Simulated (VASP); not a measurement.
# CsLi2GaN2 (Amm2) in VASP: single point with PBE

Aim: the single point of CsLi2GaN2 with PBE.

Program: VASP 6.6.1. These are calculated values, not measurements. Logs are shortened: lines on timing, memory, paths and dates and some standing lists are left out, and cuts for length are marked.

## (1) The cell of the first run

It takes space group Amm2 (No. 38, orthorhombic). Conventional cell: a = 4.003 Å, b = 3.295 Å, c = 19.707 Å, α = 90.00°, β = 90.00°, γ = 90.00°. Within 3.7 Å of Cs (site symmetry mm2) lie 6 N at 2.84 to 3.16 Å and 2 Cs at 3.30 Å and 2 Ga at 3.51 Å. Within 3.8 Å of Li (site symmetry mm2) lie 1 Ga at 2.87 Å and 6 Li at 3.02 to 3.30 Å. Within 2.5 Å of Li (site symmetry mm2) lie 1 N at 1.89 Å. Ga (site symmetry mm2) has 6 N at 1.97 to 2.65 Å within 2.7 Å. N (site symmetry mm2) has 2 Ga at 1.97 Å and 2 N at 2.07 Å within 2.6 Å. Within 2.5 Å of N (site symmetry mm2) lie 1 Li at 1.89 Å and 2 N at 2.07 Å.

The cell was generated, and may not be a known phase.

## (2) Single point, PBE

INCAR

```
SYSTEM = CsLi2GaN2
  PREC = Accurate
  ENCUT = 750
  EDIFF = 1E-6
  ISMEAR = 0
  SIGMA = 0.15
  LREAL = .False.
  LASPH = .True.
  NELM = 120
  ALGO = Normal
  ISIF = 2
  LWAVE = .False.
  LCHARG = .False.
  GGA = PE
  NBANDS = 28
  GGA_COMPAT = .False.
```

KPOINTS

```
regular mesh
0
Gamma
  3 3 3
  0 0 0
```

POSCAR

```
CsLi2GaN2
1.0
    4.0029654693      0.0000000000      0.0000000000
    0.0000000000      1.6475563857      9.8534736128
    0.0000000000     -1.6475563857      9.8534736128
Cs Li Ga N
1 2 1 2
Direct
    0.0000000000      0.0600773818      0.0600773818
    0.5000000000      0.7679178176      0.7679178176
    0.0000000000      0.3469113662      0.3469113662
    0.5000000000      0.9137035342      0.9137035342
    0.5000000000      0.4686014643      0.4686014643
    0.0000000000      0.4427874759      0.4427874759
```

Potentials or basis: VASP PAW PBE potentials, release 64 (Cs_sv, Li_sv, Ga_d, N).

Run with:

```console
$ cat potpaw_PBE.64/Cs_sv/POTCAR potpaw_PBE.64/Li_sv/POTCAR potpaw_PBE.64/Ga_d/POTCAR potpaw_PBE.64/N/POTCAR > POTCAR
$ mpirun -np 1 vasp_std > vasp.out
```

OUTCAR:

```text
SYSTEM = CsLi2GaN2
   PREC = Accurate
   ENCUT = 750
   EDIFF = 1E-6
   ISMEAR = 0
   LREAL = .False.
   LASPH = .True.
   NELM = 120
   ISIF = 2
   GGA = PE

 ion  position               nearest neighbor table
   1  0.000  0.060  0.060-
   2  0.500  0.768  0.768-
   3  0.000  0.347  0.347-   6 1.89
   4  0.500  0.914  0.914-   5 1.97   5 1.97
   5  0.500  0.469  0.469-   4 1.97   4 1.97
   6  0.000  0.443  0.443-   3 1.89

  LATTYP: Found a base centered orthorhombic cell.
 ALAT       =     3.2951127714
 B/A-ratio  =     5.9806594168
 C/A-ratio  =     1.2148189598

  Lattice vectors:

 A1 = (   0.0000000000,   1.6475563857,  -9.8534736128)
 A2 = (   0.0000000000,   1.6475563857,   9.8534736128)
 A3 = (   4.0029654693,   0.0000000000,   0.0000000000)

Analysis of symmetry for initial positions (statically):
=====================================================================
 Subroutine PRICEL returns:
 Original cell was already a primitive cell.

 Routine SETGRP: Setting up the symmetry group for a
 base centered orthorhombic supercell.

 Subroutine GETGRP returns: Found  4 space group operations
 (whereof  4 operations were pure point group operations)
 out of a pool of  8 trial point group operations.

The static configuration has the point symmetry C_2v.

Analysis of symmetry for dynamics (positions and initial velocities):
=====================================================================
 Subroutine PRICEL returns:
 Original cell was already a primitive cell.

 Routine SETGRP: Setting up the symmetry group for a
 base centered orthorhombic supercell.

 Subroutine GETGRP returns: Found  4 space group operations
 (whereof  4 operations were pure point group operations)
 out of a pool of  8 trial point group operations.

The dynamic configuration has the point symmetry C_2v.

 Subroutine INISYM returns: Found  4 space group operations
 (whereof  4 operations are pure point group operations),
 and found     1 'primitive' translations

----------------------------------------------------------------------------------------

                                     Primitive cell

  volume of cell :     129.9695

  direct lattice vectors                    reciprocal lattice vectors
     4.002965469  0.000000000  0.000000000     0.249814795  0.000000000  0.000000000
     0.000000000  1.647556386  9.853473613     0.000000000  0.303479750  0.050743527
     0.000000000 -1.647556386  9.853473613     0.000000000 -0.303479750  0.050743527

  length of vectors
     4.002965469  9.990264475  9.990264475     0.249814795  0.307692808  0.307692808

  position of ions in fractional coordinates (direct lattice)
     0.000000000  0.060077382  0.060077382
     0.500000000  0.767917818  0.767917818
     0.000000000  0.346911366  0.346911366
     0.500000000  0.913703534  0.913703534
     0.500000000  0.468601464  0.468601464
     0.000000000  0.442787476  0.442787476

  ion indices of the primitive-cell ions
   primitive index   ion index
                 1           1
                 2           2
                 3           3
                 4           4
                 5           5
                 6           6

----------------------------------------------------------------------------------------

 KPOINTS: regular mesh

Automatic generation of k-mesh.
 Grid dimensions read from file:
 generate k-points for:    3    3    3

 Generating k-lattice:

  Cartesian coordinates                     Fractional coordinates (reciprocal lattice)
     0.083271598  0.000000000  0.000000000     0.333333333  0.000000000  0.000000000
     0.000000000  0.101159917  0.016914509     0.000000000  0.333333333 -0.000000000
     0.000000000 -0.101159917  0.016914509     0.000000000 -0.000000000  0.333333333

  Length of vectors
     0.083271598  0.102564269  0.102564269

  Shift w.r.t. Gamma in fractional coordinates (k-lattice)
     0.000000000  0.000000000  0.000000000

 Subroutine IBZKPT returns following result:
 ===========================================

 Found      8 irreducible k-points:

 Following reciprocal coordinates:
            Coordinates               Weight
  0.000000  0.000000  0.000000      1.000000
  0.333333  0.000000  0.000000      2.000000
  0.000000  0.333333  0.000000      4.000000
  0.333333  0.333333  0.000000      8.000000
  0.000000  0.333333  0.333333      2.000000
  0.333333  0.333333  0.333333      4.000000
  0.000000 -0.333333  0.333333      2.000000
  0.333333 -0.333333  0.333333      4.000000
   k-points           NKPTS =      8   k-points in BZ     NKDIM =      8   number of bands    NBANDS=     28
   number of dos      NEDOS =    301   number of ions     NIONS =      6
   total plane-waves  NPLWV = 291600
   dimension x,y,z NGX =    36 NGY =   90 NGZ =   90
   dimension x,y,z NGXF=    72 NGYF=  180 NGZF=  180
   ions per type =               1   2   1   2
   NGX,Y,Z   is equivalent  to a cutoff of  14.95, 14.98, 14.98 a.u.
   NGXF,Y,Z  is equivalent  to a cutoff of  29.90, 29.95, 29.95 a.u.
 SYSTEM =  CsLi2GaN2
   PREC   = accura    normal or accurate (medium, high low for compatibility)
   ISTART =      0    job   : 0-new  1-cont  2-samecut
   ICHARG =      2    charge: 1-file 2-atom 10-const
   ISPIN  =      1    spin polarized calculation?
   LNONCOLLINEAR =      F non collinear calculations
   LSORBIT =      F    spin-orbit coupling
   LASPH  =      T    aspherical Exc in radial PAW
   ENCUT  =  750.0 eV  55.12 Ry    7.42 a.u.   8.94 22.31 22.31*2*pi/ulx,y,z
   NELM   =    120;   NELMIN=  2; NELMDL= -5     # of ELM steps
   EDIFF  = 0.1E-05   stopping-criterion for ELM
   LREAL  =      F    real-space projection
   EDIFFG = 0.1E-04   stopping-criterion for IOM
   NSW    =      0    number of steps for IOM
   IBRION =     -1    ionic relax: 0-MD 1-quasi-New 2-CG
   NFREE  =      0    steps in history (QN), initial steepest desc. (CG)
   ISIF   =      2    stress and relaxation
   ISYM   =      2    0-nonsym 1-usesym 2-fastsym
   POTIM  = 0.5000    time-step for ionic-motion
   TEBEG  =    0.0;   TEEND  =   0.0 temperature during run
   PSTRESS=    0.0 pullay stress
   NELECT =      38.0000    total number of electrons
   NUPDOWN=      -1.0000    fix difference up-down
   EMIN   =  10.00;   EMAX   =-10.00  energy-range for DOS
   EFERMI =   0.00;   METHOD = LEGACY
   ISMEAR =     0;   SIGMA  =   0.15  broadening in eV -4-tet -1-fermi 0-gaus
   EFERMI_NEDOS =   21; number of points for ismear=-14 and -15
   IALGO  =     38    algorithm
   IMIX   =      4    mixing-type and parameters
     AMIX     =   0.40;   BMIX     =  1.00
     AMIX_MAG =   1.60;   BMIX_MAG =  1.00
  volume/ion in A,a.u.               =      21.66       146.18
  Fermi-wavevector in a.u.,A,eV,Ry     =   1.086565  2.053309 16.063345  1.180623
  Thomas-Fermi vector in A             =   2.222704
   LORBIT       =      0    0 simple, 1 ext, 2 COOP (PROOUT), +10 PAW based schemes
   GGA     = PE    functional components
   LHFCALC =     F    Hartree Fock is set to
   AEXX    =    0.0000 exact exchange contribution
   IVDW    =     0    specifies the selected vdW correction
   LEPSILON=     F    determine dielectric tensor
   LRPA    =     F    only Hartree local field effects (RPA)
 non-spin polarized calculation
 Gauss-broadening in eV      SIGMA  =   0.15
  energy-cutoff  :      750.00
  volume of cell :      129.97
 maximum number of plane-waves:      6076
 NGX is ok and might be reduce to    36

 number of electron      37.9999992 magnetization

 Free energy of the ion-electron system (eV)
  ---------------------------------------------------
  ext. energy  EPLUGINS =         0.00000000
  ---------------------------------------------------
  free energy    TOTEN  =       -20.79423466 eV

  energy without entropy =      -20.75354545  energy(sigma->0) =      -20.77389006

 E-fermi :   2.0319     XC(G=0):  -8.2086

 val. band max:        1.9884839587   @ k =   0.3333   0.3333   0.3333
 cond. band min:       2.0321665674   @ k =   0.3333   0.0000   0.0000
 fundamental gap:      0.0436826087
 Fermi energy:         2.0319211515

 k-point     1 :       0.0000    0.0000    0.0000
  band No.  band energies     occupation
      1     -45.1517      2.00000
      2     -43.4593      2.00000
      3     -20.2393      2.00000
      4     -13.7256      2.00000
      5     -12.3263      2.00000
      6     -12.2708      2.00000
[... 20 lines left out ...]
     27       8.1555      0.00000
     28       8.5660      0.00000

 k-point     2 :       0.3333    0.0000    0.0000
  band No.  band energies     occupation
      1     -45.1515      2.00000
      2     -43.4591      2.00000
      3     -20.1541      2.00000
      4     -13.3339      2.00000
      5     -12.3150      2.00000
      6     -12.2603      2.00000
[... 20 lines left out ...]
     27       7.0144      0.00000
     28       8.8561      0.00000

 k-point     3 :       0.0000    0.3333    0.0000
  band No.  band energies     occupation
      1     -45.1498      2.00000
      2     -43.4572      2.00000
      3     -19.7887      2.00000
      4     -13.5242      2.00000
      5     -12.3167      2.00000
      6     -12.2613      2.00000
[... 20 lines left out ...]
     27       7.7691      0.00000
     28       8.3096      0.00000

 k-point     4 :       0.3333    0.3333    0.0000
  band No.  band energies     occupation
      1     -45.1497      2.00000
      2     -43.4571      2.00000
      3     -19.7133      2.00000
      4     -13.1972      2.00000
      5     -12.3478      2.00000
      6     -12.2907      2.00000
[... 20 lines left out ...]
     27       7.6682      0.00000
     28       8.1211      0.00000

 k-point     5 :       0.0000    0.3333    0.3333
  band No.  band energies     occupation
      1     -45.1517      2.00000
      2     -43.4593      2.00000
      3     -20.2393      2.00000
      4     -13.7256      2.00000
      5     -12.3263      2.00000
      6     -12.2708      2.00000
[... 20 lines left out ...]
     27       8.4162      0.00000
     28       8.9126      0.00000

 k-point     6 :       0.3333    0.3333    0.3333
  band No.  band energies     occupation
      1     -45.1515      2.00000
      2     -43.4591      2.00000
      3     -20.1541      2.00000
      4     -13.3339      2.00000
      5     -12.3150      2.00000
      6     -12.2603      2.00000
[... 20 lines left out ...]
     27       7.4451      0.00000
     28       8.9612      0.00000

 k-point     7 :       0.0000   -0.3333    0.3333
  band No.  band energies     occupation
      1     -45.1498      2.00000
      2     -43.4572      2.00000
      3     -19.7887      2.00000
      4     -13.5242      2.00000
      5     -12.3167      2.00000
      6     -12.2613      2.00000
[... 20 lines left out ...]
     27       7.9920      0.00000
     28       8.4877      0.00000

 k-point     8 :       0.3333   -0.3333    0.3333
  band No.  band energies     occupation
      1     -45.1497      2.00000
      2     -43.4571      2.00000
      3     -19.7132      2.00000
      4     -13.1972      2.00000
      5     -12.3478      2.00000
      6     -12.2907      2.00000
[... 20 lines left out ...]
     27       7.4617      0.00000
     28       7.8186      0.00000

------------------------ aborting loop because EDIFF is reached ----------------------------------------

  FORCE on cell =-STRESS in cart. coord.  units (eV):
  Direction    XX          YY          ZZ          XY          YZ          ZX
  --------------------------------------------------------------------------------------
  -------------------------------------------------------------------------------------
  Total       -0.0167438     -0.0101756      0.2943035      0.0000000      0.0000000      0.0000000
  in kB       -0.2064059     -0.1254375      3.6279767      0.0000000      0.0000000      0.0000000
  external PRESSURE =       1.0987111 kB  Pullay stress =       0.0000000 kB

 VOLUME and BASIS-vectors are now :
 -----------------------------------------------------------------------------
  energy-cutoff  :      750.00
  volume of cell :      129.97
      direct lattice vectors                 reciprocal lattice vectors
     4.002965469  0.000000000  0.000000000     0.249814795  0.000000000  0.000000000
     0.000000000  1.647556386  9.853473613     0.000000000  0.303479750  0.050743527
     0.000000000 -1.647556386  9.853473613     0.000000000 -0.303479750  0.050743527

 POSITION                                       TOTAL-FORCE (eV/Angst)
 -----------------------------------------------------------------------------------
      0.00000      0.00000      1.18394         0.000000      0.000000      0.075868
      2.00148      0.00000     15.13332         0.000000      0.000000     -0.032030
      0.00000      0.00000      6.83656         0.000000      0.000000     -0.028479
      2.00148      0.00000     18.00631         0.000000      0.000000     -0.051315
      2.00148      0.00000      9.23470         0.000000      0.000000      0.026365
      0.00000      0.00000      8.72599         0.000000      0.000000      0.009592
 -----------------------------------------------------------------------------------
    total drift:                                0.000000     -0.000000     -0.000650

  FREE ENERGIE OF THE ION-ELECTRON SYSTEM (eV)
  ---------------------------------------------------
  free  energy   TOTEN  =       -20.7942346645 eV

  energy  without entropy=      -20.7535454475  energy(sigma->0) =      -20.77389006
```

Wall time 7.4 min (1 thread of Intel Xeon 8481C, shared host); peak memory 0.62 GiB.

Results:

```yaml
Free_energy: -20.7942 eV
Pressure: 0.1 GPa
Largest_force: 0.076 eV/Å
Band_gap_on_the_k_mesh: zero (bands 19 and 20 overlap by 0.19 eV)
```

Forces in eV/Å, atoms in the order of the input:
```
Cs   0.000  0.000  0.076
Li   0.000  0.000 -0.032
Li   0.000  0.000 -0.028
Ga   0.000  0.000 -0.051
N    0.000  0.000  0.026
N    0.000  0.000  0.010
```

Levels at points of the mesh, in eV from the Fermi level:
| k point | band 15 | band 16 | band 17 | band 18 | band 19 | band 20 | band 21 | band 22 | band 23 | band 24 |
| --- | --- | --- | --- | --- | --- | --- | --- | --- | --- | --- |
| (0.00, 0.00, 0.00) | -4.88 | -2.62 | -2.13 | -0.59 | 0.19 | 0.72 | 1.40 | 3.04 | 3.18 | 3.64 |

Caveat: the k points lie up to 0.64 Å⁻¹ apart; semilocal functionals underestimate gaps, and a narrow one can read as zero; spin-orbit coupling is left out, which moves the levels of the heavy elements.

The gap in the log of VASP goes by the Fermi energy; the results here count the filled bands.